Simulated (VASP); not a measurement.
# WS2 in VASP: single point with PBEsol

Aim: the single point of WS2 with PBEsol.

Everything below comes from runs of VASP 6.6.1. Logs are shortened: lines on timing, memory, paths and dates and some standing lists are left out, and cuts for length are marked.

### 1 The cell of the first run

The cell holds a sheet with vacuum, 3 atoms: a = 3.146 Å, b = 3.146 Å, c = 30.080 Å, α = 90.00°, β = 90.00°, γ = 120.00°.

### 2 Single point, PBEsol

The input, INCAR:

```
SYSTEM = WS2
  ALGO = Normal
  DIPOL = 0.5 0.5 0.285
  EDIFF = 1E-6
  ENCUT = 400
  GGA = PS
  GGA_COMPAT = .FALSE.
  IDIPOL = 3
  ISIF = 2
  ISMEAR = 0
  LASPH = .TRUE.
  LCHARG = .FALSE.
  LDIPOL = .TRUE.
  LREAL = .FALSE.
  LWAVE = .FALSE.
  NBANDS = 20
  NELM = 120
  NELMDL = -8
  PREC = Accurate
  SIGMA = 0.03
```

The input, KPOINTS:

```
k-points
0
G
  12 12 1
  0 0 0
```

The input, POSCAR:

```
WS2
1.0
    3.1458461043      0.0000000000      0.0000000000
   -1.5729230521      2.7243826427      0.0000000000
    0.0000000000      0.0000000000     30.0800000023
S W
2 1
Direct
    0.6666666667      0.3333333333      0.2328140753
    0.6666666667      0.3333333333      0.3369997545
    0.3333333333      0.6666666667      0.2849069149
```

Potentials or basis: VASP PAW PBE potentials, release 64 (S, W_sv).

Started as:

```sh
> cat potpaw_PBE.64/S/POTCAR potpaw_PBE.64/W_sv/POTCAR > POTCAR
> mpirun -np 1 vasp_std > vasp.out
```

OUTCAR:

```text
SYSTEM = WS2
   EDIFF = 1E-6
   ENCUT = 400
   GGA = PS
   ISIF = 2
   ISMEAR = 0
   LASPH = .TRUE.
   LREAL = .FALSE.
   NELM = 120
   NELMDL = -8
   PREC = Accurate

 ion  position               nearest neighbor table
   1  0.667  0.333  0.233-   3 2.40   3 2.40   3 2.40
   2  0.667  0.333  0.337-   3 2.40   3 2.40   3 2.40
   3  0.333  0.667  0.285-   1 2.40   2 2.40   1 2.40   2 2.40   1 2.40   2 2.40

  LATTYP: Found a hexagonal cell.
 ALAT       =     3.1458461043
 C/A-ratio  =     9.5618154878

  Lattice vectors:

 A1 = (   3.1458461043,   0.0000000000,   0.0000000000)
 A2 = (  -1.5729230521,   2.7243826427,   0.0000000000)
 A3 = (   0.0000000000,   0.0000000000,  30.0800000023)

Analysis of symmetry for initial positions (statically):
=====================================================================
 Subroutine PRICEL returns:
 Original cell was already a primitive cell.

 Routine SETGRP: Setting up the symmetry group for a
 hexagonal supercell.

 Subroutine GETGRP returns: Found 12 space group operations
 (whereof  6 operations were pure point group operations)
 out of a pool of 24 trial point group operations.

The static configuration has the point symmetry C_3v.
 The point group associated with its full space group is D_3h.

Analysis of symmetry for dynamics (positions and initial velocities):
=====================================================================
 Subroutine PRICEL returns:
 Original cell was already a primitive cell.

 Routine SETGRP: Setting up the symmetry group for a
 hexagonal supercell.

 Subroutine GETGRP returns: Found 12 space group operations
 (whereof  6 operations were pure point group operations)
 out of a pool of 24 trial point group operations.

The dynamic configuration has the point symmetry C_3v.
 The point group associated with its full space group is D_3h.

 Subroutine INISYM returns: Found 12 space group operations
 (whereof  6 operations are pure point group operations),
 and found     1 'primitive' translations

----------------------------------------------------------------------------------------

                                     Primitive cell

  volume of cell :     257.8003

  direct lattice vectors                    reciprocal lattice vectors
     3.145846104  0.000000000  0.000000000     0.317879504  0.183527817  0.000000000
    -1.572923052  2.724382643  0.000000000     0.000000000  0.367055635  0.000000000
     0.000000000  0.000000000 30.080000002     0.000000000  0.000000000  0.033244681

  length of vectors
     3.145846104  3.145846104 30.080000002     0.367055635  0.367055635  0.033244681

  position of ions in fractional coordinates (direct lattice)
     0.666666667  0.333333333  0.232814075
     0.666666667  0.333333333  0.336999754
     0.333333333  0.666666667  0.284906915

  ion indices of the primitive-cell ions
   primitive index   ion index
                 1           1
                 2           2
                 3           3

----------------------------------------------------------------------------------------

 KPOINTS: k-points

Automatic generation of k-mesh.
 Grid dimensions read from file:
 generate k-points for:   12   12    1

 Generating k-lattice:

  Cartesian coordinates                     Fractional coordinates (reciprocal lattice)
     0.026489959  0.015293985  0.000000000     0.083333333  0.000000000  0.000000000
     0.000000000  0.030587970  0.000000000     0.000000000  0.083333333  0.000000000
     0.000000000  0.000000000  0.033244681     0.000000000  0.000000000  1.000000000

  Length of vectors
     0.030587970  0.030587970  0.033244681

  Shift w.r.t. Gamma in fractional coordinates (k-lattice)
     0.000000000  0.000000000  0.000000000

 Subroutine IBZKPT returns following result:
 ===========================================

 Found     19 irreducible k-points:

 Following reciprocal coordinates:
            Coordinates               Weight
  0.000000  0.000000  0.000000      1.000000
  0.083333  0.000000  0.000000      6.000000
  0.166667  0.000000  0.000000      6.000000
  0.250000  0.000000  0.000000      6.000000
  0.333333  0.000000  0.000000      6.000000
  0.416667  0.000000  0.000000      6.000000
[... 11 lines left out ...]
  0.333333  0.250000  0.000000     12.000000
  0.333333  0.333333  0.000000      2.000000
   k-points           NKPTS =     19   k-points in BZ     NKDIM =     19   number of bands    NBANDS=     20
   number of dos      NEDOS =    301   number of ions     NIONS =      3
   total plane-waves  NPLWV = 112896
   dimension x,y,z NGX =    24 NGY =   24 NGZ =  196
   dimension x,y,z NGXF=    48 NGYF=   48 NGZF=  392
   ions per type =               2   1
   NGX,Y,Z   is equivalent  to a cutoff of  12.68, 12.68, 10.83 a.u.
   NGXF,Y,Z  is equivalent  to a cutoff of  25.37, 25.37, 21.67 a.u.
 SYSTEM =  WS2
   PREC   = accura    normal or accurate (medium, high low for compatibility)
   ISTART =      0    job   : 0-new  1-cont  2-samecut
   ICHARG =      2    charge: 1-file 2-atom 10-const
   ISPIN  =      1    spin polarized calculation?
   LNONCOLLINEAR =      F non collinear calculations
   LSORBIT =      F    spin-orbit coupling
   LASPH  =      T    aspherical Exc in radial PAW
   ENCUT  =  400.0 eV  29.40 Ry    5.42 a.u.   5.13  5.13 49.05*2*pi/ulx,y,z
   NELM   =    120;   NELMIN=  2; NELMDL= -8     # of ELM steps
   EDIFF  = 0.1E-05   stopping-criterion for ELM
   LREAL  =      F    real-space projection
   EDIFFG = 0.1E-04   stopping-criterion for IOM
   NSW    =      0    number of steps for IOM
   IBRION =     -1    ionic relax: 0-MD 1-quasi-New 2-CG
   NFREE  =      0    steps in history (QN), initial steepest desc. (CG)
   ISIF   =      2    stress and relaxation
   ISYM   =      2    0-nonsym 1-usesym 2-fastsym
   POTIM  = 0.5000    time-step for ionic-motion
   TEBEG  =    0.0;   TEEND  =   0.0 temperature during run
   PSTRESS=    0.0 pullay stress
   NELECT =      26.0000    total number of electrons
   NUPDOWN=      -1.0000    fix difference up-down
   EMIN   =  10.00;   EMAX   =-10.00  energy-range for DOS
   EFERMI =   0.00;   METHOD = LEGACY
   ISMEAR =     0;   SIGMA  =   0.03  broadening in eV -4-tet -1-fermi 0-gaus
   EFERMI_NEDOS =   21; number of points for ismear=-14 and -15
   IALGO  =     38    algorithm
   IMIX   =      4    mixing-type and parameters
     AMIX     =   0.40;   BMIX     =  1.00
     AMIX_MAG =   1.60;   BMIX_MAG =  1.00
  volume/ion in A,a.u.               =      85.93       579.91
  Fermi-wavevector in a.u.,A,eV,Ry     =   0.762029  1.440026  7.900742  0.580688
  Thomas-Fermi vector in A             =   1.861400
   LORBIT       =      0    0 simple, 1 ext, 2 COOP (PROOUT), +10 PAW based schemes
   GGA     = PS    functional components
   LHFCALC =     F    Hartree Fock is set to
   AEXX    =    0.0000 exact exchange contribution
   IVDW    =     0    specifies the selected vdW correction
   LEPSILON=     F    determine dielectric tensor
   LRPA    =     F    only Hartree local field effects (RPA)
 non-spin polarized calculation
 Gauss-broadening in eV      SIGMA  =   0.03
  energy-cutoff  :      400.00
  volume of cell :      257.80
 maximum number of plane-waves:      4705
 NGX is ok and might be reduce to    24

 dipolmoment           0.000000      0.000000     -0.000026 electrons x Angstroem

 number of electron      25.9999996 magnetization

 dipolmoment           0.000000      0.000000      0.000005 electrons x Angstroem

 Free energy of the ion-electron system (eV)
  ---------------------------------------------------
  ext. energy  EPLUGINS =         0.00000000
  ---------------------------------------------------
  free energy    TOTEN  =       -25.24741430 eV

  energy without entropy =      -25.24741430  energy(sigma->0) =      -25.24741430

 E-fermi :  -2.9581     XC(G=0):  -2.6183

 val. band max:       -3.1359428777   @ k =   0.3333   0.3333   0.0000
 cond. band min:      -1.1952151898   @ k =   0.3333   0.3333   0.0000
 fundamental gap:      1.9407276879
 Fermi energy:        -2.9580534851

 k-point     1 :       0.0000    0.0000    0.0000
  band No.  band energies     occupation
      1     -77.0422      2.00000
      2     -41.3196      2.00000
      3     -41.1250      2.00000
      4     -41.1250      2.00000
      5     -18.0272      2.00000
      6     -16.3341      2.00000
[... 12 lines left out ...]
     19       2.2722      0.00000
     20       2.5150      0.00000

 k-point     2 :       0.0833    0.0000    0.0000
  band No.  band energies     occupation
      1     -77.0408      2.00000
      2     -41.3149      2.00000
      3     -41.1512      2.00000
      4     -41.1311      2.00000
      5     -17.9060      2.00000
      6     -16.2894      2.00000
[... 12 lines left out ...]
     19       2.4135      0.00000
     20       2.7456      0.00000

 k-point     3 :       0.1667    0.0000    0.0000
  band No.  band energies     occupation
      1     -77.0371      2.00000
      2     -41.3020      2.00000
      3     -41.2221      2.00000
      4     -41.1476      2.00000
      5     -17.5606      2.00000
      6     -16.1625      2.00000
[... 12 lines left out ...]
     19       2.8247      0.00000
     20       3.1934      0.00000

 k-point     4 :       0.2500    0.0000    0.0000
  band No.  band energies     occupation
      1     -77.0322      2.00000
      2     -41.3176      2.00000
      3     -41.2842      2.00000
      4     -41.1700      2.00000
      5     -17.0459      2.00000
      6     -15.9755      2.00000
[... 314 lines left out ...]
 k-point    18 :       0.3333    0.2500    0.0000
  band No.  band energies     occupation
      1     -77.0203      2.00000
      2     -41.4388      2.00000
      3     -41.3250      2.00000
      4     -41.2421      2.00000
      5     -15.5123      2.00000
      6     -15.3995      2.00000
[... 12 lines left out ...]
     19       4.6950      0.00000
     20       6.0509      0.00000

 k-point    19 :       0.3333    0.3333    0.0000
  band No.  band energies     occupation
      1     -77.0196      2.00000
      2     -41.4086      2.00000
      3     -41.3711      2.00000
      4     -41.2397      2.00000
      5     -15.4109      2.00000
      6     -15.3531      2.00000
[... 12 lines left out ...]
     19       4.0589      0.00000
     20       6.2374      0.00000

------------------------ aborting loop because EDIFF is reached ----------------------------------------

 vacuum level on the upper side and lower side of the slab       (xc-potential included)        -0.008        -0.008

  FORCE on cell =-STRESS in cart. coord.  units (eV):
  Direction    XX          YY          ZZ          XY          YZ          ZX
  --------------------------------------------------------------------------------------
  -------------------------------------------------------------------------------------
  Total        0.0320314      0.0320314      0.0339415      0.0000000      0.0000000      0.0000000
  in kB        0.1990688      0.1990688      0.2109394      0.0000000      0.0000000      0.0000000
  external PRESSURE =       0.2030257 kB  Pullay stress =       0.0000000 kB

 VOLUME and BASIS-vectors are now :
 -----------------------------------------------------------------------------
  energy-cutoff  :      400.00
  volume of cell :      257.80
      direct lattice vectors                 reciprocal lattice vectors
     3.145846104  0.000000000  0.000000000     0.317879504  0.183527817  0.000000000
    -1.572923052  2.724382643  0.000000000     0.000000000  0.367055635  0.000000000
     0.000000000  0.000000000 30.080000002     0.000000000  0.000000000  0.033244681

 POSITION                                       TOTAL-FORCE (eV/Angst)
 -----------------------------------------------------------------------------------
      1.57292      0.90813      7.00305         0.000000     -0.000000     -0.019088
      1.57292      0.90813     10.13695         0.000000      0.000000      0.019088
     -0.00000      1.81626      8.57000        -0.000000      0.000000      0.000000
 -----------------------------------------------------------------------------------
    total drift:                               -0.000000      0.000000      0.000192

  FREE ENERGIE OF THE ION-ELECTRON SYSTEM (eV)
  ---------------------------------------------------
  free  energy   TOTEN  =       -25.2474142959 eV

  energy  without entropy=      -25.2474142959  energy(sigma->0) =      -25.24741430

 vacuum level on the upper side and lower side of the slab         2.562         2.562
```

Wall time 77 s (1 thread of Intel Xeon 8481C, shared host); peak memory 0.34 GiB.

What came out:

```yaml
Free_energy: -25.2474 eV
Largest_force: 0.019 eV/Å
Band_gap_on_the_k_mesh: 1.94 eV
```

Forces in eV/Å, atoms in the order of the input:
```
S    0.000  0.000 -0.019
S    0.000  0.000  0.019
W    0.000  0.000  0.000
```

Levels at points of the mesh, in eV from the valence-band top:
```
           k point  band 11  band 12  band 13  band 14  band 15  band 16
(0.00, 0.00, 0.00)    -1.57    -1.57    -0.13     2.99     2.99     3.17
(0.50, 0.00, 0.00)    -2.19    -1.19    -0.97     3.01     3.43     4.09
```

Caveat: the PAW data sets were made with another functional, which shifts forces and pressure a little; spin-orbit coupling is left out, which moves the levels of the heavy elements.
